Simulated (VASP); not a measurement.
# Fe (P6_3/mmc) in VASP: notebook

Fe is run at these levels: PBE; tasks: single point.

Everything below comes from runs of VASP 6.6.1. Logs are shortened: lines on timing, memory, paths and dates and some standing lists are left out, and cuts for length are marked.

## 1. The cell of the first run

The structure is hexagonal, space group P6_3/mmc (No. 194). Conventional cell: a = 2.435 Å, b = 2.435 Å, c = 3.853 Å, α = 90.00°, β = 90.00°, γ = 120.00°. Within 3.2 Å of Fe (site symmetry -6m2) lie 12 Fe at 2.38 to 2.44 Å.

## 2. Single point, PBE (volume scaled by 0.97, then relaxed in part)

INCAR

```
PREC     = Accurate       # precision mode
ENCUT    = 520            # plane-wave cutoff, eV
EDIFF    = 1E-6           # SCF threshold, eV
ISMEAR   = 0              # smearing method
SIGMA    = 0.1            # smearing width, eV
LREAL    = F              # projectors in reciprocal space
LASPH    = T              # aspherical terms in the spheres
NELM     = 60             # most SCF steps
ALGO     = Normal         # electronic algorithm
ISIF     = 2              # what is computed and relaxed
LWAVE    = F              # write WAVECAR
LCHARG   = F              # write CHGCAR
GGA      = PE             # functional
NBANDS   = 15             # bands
```

KPOINTS

```
regular mesh
0
Gamma
  21 21 12
```

POSCAR

```
Fe
1.0
    2.4351542988      0.0000000000      0.0000000000
   -1.2175771494      2.1089054849      0.0000000000
    0.0000000000      0.0000000000      3.8526373274
Fe
2
Direct
    0.3333333333      0.6666666667      0.2500000000
    0.6666666667      0.3333333333      0.7500000000
```

Potentials or basis: VASP PAW PBE potentials, release 64 (Fe).

The run is started by

```
cat potpaw_PBE.64/Fe/POTCAR > POTCAR
mpirun -np 1 vasp_std > vasp.out
```

OUTCAR:

```text
PREC = Accurate
   ENCUT = 520
   EDIFF = 1E-6
   ISMEAR = 0
   LREAL = F
   LASPH = T
   NELM = 60
   ISIF = 2
   GGA = PE

 ion  position               nearest neighbor table
   1  0.333  0.667  0.250-   2 2.38   2 2.38   2 2.38   2 2.38   2 2.38   2 2.38
   2  0.667  0.333  0.750-   1 2.38   1 2.38   1 2.38   1 2.38   1 2.38   1 2.38

  LATTYP: Found a hexagonal cell.
 ALAT       =     2.4351542988
 C/A-ratio  =     1.5820916684

  Lattice vectors:

 A1 = (   2.4351542988,   0.0000000000,   0.0000000000)
 A2 = (  -1.2175771494,   2.1089054849,   0.0000000000)
 A3 = (   0.0000000000,   0.0000000000,   3.8526373274)

Analysis of symmetry for initial positions (statically):
=====================================================================
 Subroutine PRICEL returns:
 Original cell was already a primitive cell.

 Routine SETGRP: Setting up the symmetry group for a
 hexagonal supercell.

 Subroutine GETGRP returns: Found 24 space group operations
 (whereof 12 operations were pure point group operations)
 out of a pool of 24 trial point group operations.

The static configuration has the point symmetry D_3d.
 The point group associated with its full space group is D_6h.

Analysis of symmetry for dynamics (positions and initial velocities):
=====================================================================
 Subroutine PRICEL returns:
 Original cell was already a primitive cell.

 Routine SETGRP: Setting up the symmetry group for a
 hexagonal supercell.

 Subroutine GETGRP returns: Found 24 space group operations
 (whereof 12 operations were pure point group operations)
 out of a pool of 24 trial point group operations.

The dynamic configuration has the point symmetry D_3d.
 The point group associated with its full space group is D_6h.

 Subroutine INISYM returns: Found 24 space group operations
 (whereof 12 operations are pure point group operations),
 and found     1 'primitive' translations

----------------------------------------------------------------------------------------

                                     Primitive cell

  volume of cell :      19.7853

  direct lattice vectors                    reciprocal lattice vectors
     2.435154299  0.000000000  0.000000000     0.410651596  0.237089810  0.000000000
    -1.217577149  2.108905485  0.000000000     0.000000000  0.474179619  0.000000000
     0.000000000  0.000000000  3.852637327     0.000000000  0.000000000  0.259562454

  length of vectors
     2.435154299  2.435154299  3.852637327     0.474179619  0.474179619  0.259562454

  position of ions in fractional coordinates (direct lattice)
     0.333333333  0.666666667  0.250000000
     0.666666667  0.333333333  0.750000000

  ion indices of the primitive-cell ions
   primitive index   ion index
                 1           1
                 2           2

----------------------------------------------------------------------------------------

 KPOINTS: regular mesh

Automatic generation of k-mesh.
 Grid dimensions read from file:
 generate k-points for:   21   21   12

 Generating k-lattice:

  Cartesian coordinates                     Fractional coordinates (reciprocal lattice)
     0.019554838  0.011289991  0.000000000     0.047619048  0.000000000  0.000000000
     0.000000000  0.022579982  0.000000000     0.000000000  0.047619048  0.000000000
     0.000000000  0.000000000  0.021630205     0.000000000  0.000000000  0.083333333

  Length of vectors
     0.022579982  0.022579982  0.021630205

  Shift w.r.t. Gamma in fractional coordinates (k-lattice)
     0.000000000  0.000000000  0.000000000

 Subroutine IBZKPT returns following result:
 ===========================================

 Found    336 irreducible k-points:

 Following reciprocal coordinates:
            Coordinates               Weight
  0.000000  0.000000  0.000000      1.000000
  0.047619  0.000000  0.000000      6.000000
  0.095238  0.000000  0.000000      6.000000
  0.142857  0.000000  0.000000      6.000000
  0.190476  0.000000  0.000000      6.000000
  0.238095  0.000000  0.000000      6.000000
[... 16 lines left out ...]
  0.142857  0.095238  0.000000     12.000000
  0.190476  0.095238  0.000000     12.000000
 [... further k-points ...]
   k-points           NKPTS =    336   k-points in BZ     NKDIM =    336   number of bands    NBANDS=     15
   number of dos      NEDOS =    301   number of ions     NIONS =      2
   total plane-waves  NPLWV =   9720
   dimension x,y,z NGX =    18 NGY =   18 NGZ =   30
   dimension x,y,z NGXF=    36 NGYF=   36 NGZF=   60
   ions per type =               2
   NGX,Y,Z   is equivalent  to a cutoff of  12.29, 12.29, 12.95 a.u.
   NGXF,Y,Z  is equivalent  to a cutoff of  24.58, 24.58, 25.89 a.u.
 SYSTEM =  unknown system
   PREC   = accura    normal or accurate (medium, high low for compatibility)
   ISTART =      0    job   : 0-new  1-cont  2-samecut
   ICHARG =      2    charge: 1-file 2-atom 10-const
   ISPIN  =      1    spin polarized calculation?
   LNONCOLLINEAR =      F non collinear calculations
   LSORBIT =      F    spin-orbit coupling
   LASPH  =      T    aspherical Exc in radial PAW
   ENCUT  =  520.0 eV  38.22 Ry    6.18 a.u.   4.53  4.53  7.16*2*pi/ulx,y,z
   NELM   =     60;   NELMIN=  2; NELMDL= -5     # of ELM steps
   EDIFF  = 0.1E-05   stopping-criterion for ELM
   LREAL  =      F    real-space projection
   EDIFFG = 0.1E-04   stopping-criterion for IOM
   NSW    =      0    number of steps for IOM
   IBRION =     -1    ionic relax: 0-MD 1-quasi-New 2-CG
   NFREE  =      0    steps in history (QN), initial steepest desc. (CG)
   ISIF   =      2    stress and relaxation
   ISYM   =      2    0-nonsym 1-usesym 2-fastsym
   POTIM  = 0.5000    time-step for ionic-motion
   TEBEG  =    0.0;   TEEND  =   0.0 temperature during run
   PSTRESS=    0.0 pullay stress
   NELECT =      16.0000    total number of electrons
   NUPDOWN=      -1.0000    fix difference up-down
   EMIN   =  10.00;   EMAX   =-10.00  energy-range for DOS
   EFERMI =   0.00;   METHOD = LEGACY
   ISMEAR =     0;   SIGMA  =   0.10  broadening in eV -4-tet -1-fermi 0-gaus
   EFERMI_NEDOS =   21; number of points for ismear=-14 and -15
   IALGO  =     38    algorithm
   IMIX   =      4    mixing-type and parameters
     AMIX     =   0.40;   BMIX     =  1.00
     AMIX_MAG =   1.60;   BMIX_MAG =  1.00
  volume/ion in A,a.u.               =       9.89        66.76
  Fermi-wavevector in a.u.,A,eV,Ry     =   1.525226  2.882260 31.651435  2.326315
  Thomas-Fermi vector in A             =   2.633425
   LORBIT       =      0    0 simple, 1 ext, 2 COOP (PROOUT), +10 PAW based schemes
   GGA     = PE    functional components
   LHFCALC =     F    Hartree Fock is set to
   AEXX    =    0.0000 exact exchange contribution
   IVDW    =     0    specifies the selected vdW correction
   LEPSILON=     F    determine dielectric tensor
   LRPA    =     F    only Hartree local field effects (RPA)
 non-spin polarized calculation
 Gauss-broadening in eV      SIGMA  =   0.10
  energy-cutoff  :      520.00
  volume of cell :       19.79
 maximum number of plane-waves:       549
 NGX is ok and might be reduce to    18
   NGX =  9   NGY =  9   NGZ = 15

 number of electron      16.0000009 magnetization

 Free energy of the ion-electron system (eV)
  ---------------------------------------------------
  ext. energy  EPLUGINS =         0.00000000
  ---------------------------------------------------
  free energy    TOTEN  =       -16.29816529 eV

  energy without entropy =      -16.28465322  energy(sigma->0) =      -16.29140925

 E-fermi :   7.2416     XC(G=0): -13.9668

 val. band max:        7.2402834621   @ k =   0.0952   0.0952   0.3333
 cond. band min:       7.2429508057   @ k =   0.1905   0.0952   0.0833
 fundamental gap:      0.0026673436
 Fermi energy:         7.2415662831

 k-point     1 :       0.0000    0.0000    0.0000
  band No.  band energies     occupation
      1      -1.8392      2.00000
      2       2.1362      2.00000
      3       5.5211      2.00000
      4       5.5211      2.00000
      5       5.6511      2.00000
      6       6.0070      2.00000
      7       6.0070      2.00000
      8       6.3669      2.00000
      9       6.3669      2.00000
     10       7.7917      0.00000
     11       7.9841      0.00000
     12       7.9841      0.00000
     13      16.3138      0.00000
     14      29.3977      0.00000
     15      33.1545      0.00000

 k-point     2 :       0.0476    0.0000    0.0000
  band No.  band energies     occupation
      1      -1.7525      2.00000
      2       2.1935      2.00000
      3       5.3774      2.00000
      4       5.5707      2.00000
      5       5.7754      2.00000
      6       5.9810      2.00000
      7       6.0504      2.00000
      8       6.3099      2.00000
      9       6.3321      2.00000
     10       7.0869      1.97126
     11       8.0012      0.00000
     12       8.7939      0.00000
     13      16.3175      0.00000
     14      29.0937      0.00000
     15      31.9895      0.00000

 k-point     3 :       0.0952    0.0000    0.0000
  band No.  band energies     occupation
      1      -1.4958      2.00000
      2       2.3567      2.00000
      3       5.1563      2.00000
      4       5.7171      2.00000
      5       5.8780      2.00000
      6       5.9796      2.00000
      7       6.0088      2.00000
      8       6.1782      2.00000
      9       6.2353      2.00000
     10       6.5631      2.00000
     11       8.0465      0.00000
     12       9.7644      0.00000
     13      16.3305      0.00000
     14      27.9678      0.00000
     15      30.7775      0.00000
[... 343 lines left out ...]
 k-point    23 :       0.1429    0.0952    0.0000
  band No.  band energies     occupation
      1      -0.2918      2.00000
      2       2.9860      2.00000
      3       4.5218      2.00000
      4       4.6693      2.00000
      5       5.6681      2.00000
      6       5.7114      2.00000
      7       6.3121      2.00000
      8       6.3592      2.00000
      9       6.4453      2.00000
     10       6.8864      2.00000
     11       8.1621      0.00000
     12      12.3011      0.00000
     13      16.4434      0.00000
     14      24.1176      0.00000
     15      25.6619      0.00000

 k-point    24 :       0.1905    0.0952    0.0000
  band No.  band energies     occupation
      1       0.3573      2.00000
      2       3.1855      2.00000
      3       4.2039      2.00000
      4       4.3250      2.00000
      5       5.5461      2.00000
      6       5.6230      2.00000
      7       6.1909      2.00000
      8       6.5923      2.00000
      9       6.8239      2.00000
     10       7.2649      0.74099
     11       8.2032      0.00000
     12      13.3818      0.00000
     13      16.5278      0.00000
     14      22.1624      0.00000
     15      24.6334      0.00000

 [... further k-points ...]

------------------------ aborting loop because EDIFF is reached ----------------------------------------

  FORCE on cell =-STRESS in cart. coord.  units (eV):
  Direction    XX          YY          ZZ          XY          YZ          ZX
  --------------------------------------------------------------------------------------
  -------------------------------------------------------------------------------------
  Total        1.0811351      1.0811351      1.0580309      0.0000000      0.0000000      0.0000000
  in kB       87.5485235     87.5485235     85.6775810      0.0000000      0.0000000      0.0000000
  external PRESSURE =      86.9248760 kB  Pullay stress =       0.0000000 kB

 VOLUME and BASIS-vectors are now :
 -----------------------------------------------------------------------------
  energy-cutoff  :      520.00
  volume of cell :       19.79
      direct lattice vectors                 reciprocal lattice vectors
     2.435154299  0.000000000  0.000000000     0.410651596  0.237089810  0.000000000
    -1.217577149  2.108905485  0.000000000     0.000000000  0.474179619  0.000000000
     0.000000000  0.000000000  3.852637327     0.000000000  0.000000000  0.259562454

 POSITION                                       TOTAL-FORCE (eV/Angst)
 -----------------------------------------------------------------------------------
     -0.00000      1.40594      0.96316        -0.000000      0.000000      0.000000
      1.21758      0.70297      2.88948         0.000000      0.000000      0.000000
 -----------------------------------------------------------------------------------
    total drift:                                0.000000     -0.000000     -0.000000

  FREE ENERGIE OF THE ION-ELECTRON SYSTEM (eV)
  ---------------------------------------------------
  free  energy   TOTEN  =       -16.2981652878 eV

  energy  without entropy=      -16.2846532161  energy(sigma->0) =      -16.29140925
```

Wall time 40 s (1 thread of Intel Xeon 6975P-C (Granite Rapids), shared host); peak memory 0.2 GiB.

Results:

```
Free energy            : -16.2982 eV
Pressure               : 8.7 GPa
Band gap on the k mesh : zero (band 8 reaches 8.18 eV, above the bottom of band 9 at 6.23 eV)
```

Stress tensor (GPa, compression positive):
```
8.75 0.00 0.00
0.00 8.75 0.00
0.00 0.00 8.57
```

Caveat: the run has no spin polarisation.

(Part 1 of 2 ends here.)
